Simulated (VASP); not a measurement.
Here is a VASP 6.6.1 calculation.

The input INCAR:

```
SYSTEM = AlP
PREC     = Accurate       ! precision mode
ENCUT    = 400            ! plane-wave cutoff, eV
EDIFF    = 1E-6           ! SCF threshold, eV
ISMEAR   = 0              ! smearing method
SIGMA    = 0.05           ! smearing width, eV
LREAL    = .FALSE.        ! projectors in reciprocal space
LASPH    = .TRUE.         ! aspherical terms in the spheres
NELM     = 120            ! most SCF steps
ALGO     = Normal         ! electronic algorithm
ISIF     = 2              ! what is computed and relaxed
LWAVE    = .FALSE.        ! write WAVECAR
LCHARG   = .FALSE.        ! write CHGCAR
LDIPOL   = .TRUE.       
IDIPOL   = 3            
DIPOL    = 0.5 0.5 0.366
GGA      = PE             ! functional
IVDW     = 12             ! dispersion correction
NBANDS   = 16             ! bands
GGA_COMPAT= .FALSE.      
NELMDL   = -8
```

Contents of KPOINTS:

```
regular mesh
0
G
  9 9 1
  0 0 0
```

The input POSCAR:

```
AlP
1.0
    3.9263055728      0.0000000000      0.0000000000
   -1.9631527864      3.4002803691      0.0000000000
    0.0000000000      0.0000000000     17.5175036457
Al P
2 2
Direct
    0.3333333333      0.6666666667      0.2779433942
    0.3333333333      0.8333333333      0.4536513586
    0.6666666667      0.3333333333      0.2568859177
    0.0000000000      1.1666666667      0.4746779035
```

Potentials or basis: VASP PAW PBE potentials, release 64 (Al, P).

The run is started by

```console
$ cat potpaw_PBE.64/Al/POTCAR potpaw_PBE.64/P/POTCAR > POTCAR
$ mpirun -np 1 vasp_std > vasp.out
```

Q: What does it give for the largest force?

A: 0.143 eV/Å.

Q: Estimate the dispersion energy per atom.

A: -0.189 eV.

Q: Predict the band gap on the k mesh.

A: 0.74 eV.

Forces on the atoms (eV/Å):
```
Al   0.063 -0.129  0.002
Al  -0.063  0.129 -0.002
P   -0.120  0.030 -0.001
P    0.120 -0.030  0.001
```

Caveat: the cell differs from its parent crystal (layers slid over each other, then relaxed in part).

The PBE+D3(BJ) single point behind this (4 atoms in its input) needed 4.4 min (wall time) on one MPI rank of Intel Xeon 8259CL. The host was shared with other jobs, which can slow a run.
